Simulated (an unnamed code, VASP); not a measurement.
Si2Mo in VASP and in the unnamed code

```
Si Mo
1.0
    -1.60104    1.60104    3.90839
     1.60104   -1.60104    3.90839
     1.60104    1.60104   -3.90839
Si Mo
2 1
Direct
  0.33528 0.33528 0.00000
  0.66472 0.66472 0.00000
  0.00000 0.00000 0.00000
```

Alike in both runs: task single point; functional r2SCAN; k mesh 14 × 14 × 14; occupations gaussian, width 0.05 eV; no spin polarisation.

|  | VASP | unnamed code |
| --- | --- | --- |
| version | VASP 6.6.1 | unnamed code |
| potentials or method | VASP PAW PBE potentials, release 64 (Si, Mo_sv) | scalar-relativistic, plane waves, PAW |
| plane-wave cutoff (eV) | 550 | 500 |
| valence electrons in the cell | 22 | 22 |

```csv
,VASP,unnamed code,unnamed code less VASP
pressure (GPa),0.4,0.0,-0.40
"traceless stress, the component that is largest in VASP (GPa)",0.05,0.09,+0.035
rms of the force components (eV/Å),0.003,0.001,-0.0023
```

VASP's potentials were made for PBE, not for r2SCAN. Atom by atom the forces differ by 0.004 eV/Å (rms over components). With one functional, cell and mesh, what is left measures potentials, basis and numerics.

Cost of the runs:

- unnamed code: 43 s of wall time on 4 threads of an Arm Neoverse V2, started by `dft run input.yaml --threads 4 --pin off --max-ram 7168MiB --backend cpu --events-out ev --progress --plain --runs-dir out`.

Each run was timed once on a host shared with other jobs, which can slow it. A run may also have computed things that aren't shown. The unnamed code was a development build.
